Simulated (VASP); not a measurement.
AlN, 4 atoms in the cell. The structure is hexagonal, space group P6_3mc (No. 186). The conventional cell has a = 3.130 Å, b = 3.130 Å, c = 5.017 Å, α = 90.00°, β = 90.00°, γ = 120.00°. Within 2.5 Å of Al (site symmetry 3m) lie 4 N at 1.90 to 1.91 Å. N (site symmetry 3m) has 4 Al at 1.90 to 1.91 Å within 2.5 Å. 

```yaml
Program: VASP 6.6.1
Task: single point
Functional: PBE
Potentials_or_basis: VASP PAW PBE potentials, release 64 (Al, N)
Cutoff: 600 eV
k_mesh: 9 × 9 × 6
Occupations: gaussian, width 0.02 eV
Spin: no spin polarisation
Dipole_correction: no
Further_INCAR_settings: ALGO = Normal; EDIFF = 1e-06; NBANDS = 16
```

Potentials or basis: VASP PAW PBE potentials, release 64 (Al, N).

Command:

```sh
$ cat potpaw_PBE.64/Al/POTCAR potpaw_PBE.64/N/POTCAR > POTCAR
$ mpirun -np 1 vasp_std > vasp.out
```

Hardware: 1 thread of Intel Xeon 8481C (shared host).

Question: Estimate the wall time of this run.

Answer: Wall time 35 s on 1 thread of Intel Xeon 8481C, on a shared host, peak memory 0.19 GiB. Counts: scf iterations 13, k points 48.
